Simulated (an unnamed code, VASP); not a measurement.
## Two plane-wave programs on SrO

```xyz
2
Lattice="0.0000 2.5322 2.5449 2.5322 0.0000 2.5449 2.5322 2.5322 0.0000" Properties=species:S:1:pos:R:3 pbc="T T T"
Sr    2.5322    2.5322    2.5449
O     0.0000    0.0000    0.0000
```

Change from the starting cell: z stretched by +0.5 %, x and y held, PAW files.

Alike in both runs: task single point; functional LDA; k mesh 8 × 8 × 8; no spin polarisation.

|  | VASP | unnamed code |
| --- | --- | --- |
| version | VASP 6.6.1 | unnamed code |
| potentials or method | VASP PAW LDA potentials, release 64 (Sr_sv, O) | PAW with the unnamed code's default frozen-core files, scalar-relativistic |
| plane-wave cutoff (eV) | 600 | 420 |
| occupations | gaussian, width 0.01 eV | fixed |
| valence electrons in the cell | 16 | 16 |

The unnamed code gave:

* gap on the k mesh at the Fermi level (eV): 3.11
* pressure (GPa): -0.5
* traceless stress, the component that is largest in VASP (GPa): -0.50

Task: What did VASP give for the same quantities?

Result: gap on the k mesh at the Fermi level (eV): 3.05; pressure (GPa): 0.2; traceless stress, the component that is largest in VASP (GPa): -0.53.

LDA's correlation is that of Perdew and Zunger in VASP and of Perdew and Wang (1992) in the unnamed code.

Cost of the runs:

|  | VASP | unnamed code |
| --- | --- | --- |
| wall time | not given | 2 s |
| run on | 1 core | 1 thread |
| processor | Intel Xeon Platinum 8259CL (Skylake/Cascade Lake) | Arm Neoverse V1 |
| launch command | `mpirun -np 1 vasp_std > vasp.out` | `dft run input.yaml --threads 1 --pin off --max-ram 3072MiB --backend cpu --events-out ev --progress --plain --runs-dir out` |

Each time is that of a single run on a host shared with other jobs, which can slow it. A run may also have computed things that aren't shown. The unnamed code was a development build. These times show the scale of the cost.
